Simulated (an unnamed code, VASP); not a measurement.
# One calculation of Ti3H, two programs

```xyz
4
Lattice="2.8194 0.0000 0.0000 -0.9398 2.6581 0.0000 0.0000 0.0000 21.3260" Properties=species:S:1:pos:R:3 pbc="T T T"
Ti    0.9398    1.3291    4.0000
Ti    0.0000    0.0000    6.1690
Ti    0.9398    1.3291    8.3260
H     0.9398    1.3291   11.9960
```

Alike in both runs: task single point; functional PBE; k mesh 10 × 10 × 1; occupations gaussian, width 0.1 eV; no spin polarisation.

|  | VASP | unnamed code |
| --- | --- | --- |
| version | VASP 6.6.1 | unnamed code |
| potentials or method | VASP PAW PBE potentials, release 64 (Ti_sv, H) | scalar-relativistic, plane waves, PAW |
| plane-wave cutoff (eV) | 520 | 420 |
| valence electrons in the cell | 37 | 37 |

|  | VASP | unnamed code | unnamed code less VASP |
| --- | --- | --- | --- |
| gap on the k mesh at the Fermi level (eV) | none | none | - |
| rms of the force components (eV/Å) | 0.167 | 0.170 | +0.0030 |

Atom by atom the forces differ by 0.005 eV/Å (rms over components). A gap of «none» marks a metal or a gap that the smearing closes. The unnamed code's warnings: vacuum density over bound.

Time and hardware:

- unnamed code: 6.8 s of wall time on 1 thread of an Intel Xeon Platinum 8488C (Sapphire Rapids), started by `dft run input.yaml --threads 1 --pin off --max-ram 3072MiB --backend cpu --events-out ev --progress --plain --runs-dir out`.

Each time is that of a single run on a host shared with other jobs, which can slow it. A run may also have computed things that aren't shown. The unnamed code was a development build. These times show the scale of the cost.
